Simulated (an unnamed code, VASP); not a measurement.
# Cu: VASP beside the unnamed code

```
Cu
1.0
     2.53076    0.00000    0.00000
    -1.26538    2.19171    0.00000
     0.00000    0.00000    8.26182
Cu
4
Direct
  0.99258 0.99859 0.99980
  0.32242 0.65694 0.25061
  0.00824 0.00612 0.50105
  0.67244 0.33696 0.75196
```

Alike in both runs: task single point; functional LDA; k mesh 7 × 7 × 2; occupations fermi-dirac, width 0.1 eV; no spin polarisation.

```csv
,VASP,unnamed code
version,VASP 6.6.1,unnamed code
potentials or method,"VASP PAW LDA potentials, release 64 (Cu_sv_GW), cutoff 820 eV","plane waves, PAW"
valence electrons in the cell,76,76
```

|  | VASP | unnamed code | unnamed code less VASP |
| --- | --- | --- | --- |
| pressure (GPa) | -10.0 | -8.8 | +1.26 |
| traceless stress, the component that is largest in VASP (GPa) | -0.27 | -0.27 | -0.002 |
| rms of the force components (eV/Å) | 0.042 | 0.042 | -0.0005 |

LDA's correlation is that of Perdew and Zunger in VASP and of Perdew and Wang (1992) in the unnamed code. Atom by atom the forces differ by 0.001 eV/Å (rms over components). The unnamed code's warnings: stress scf threshold loose.

The k mesh is coarse, so the values compare programs but aren't converged.
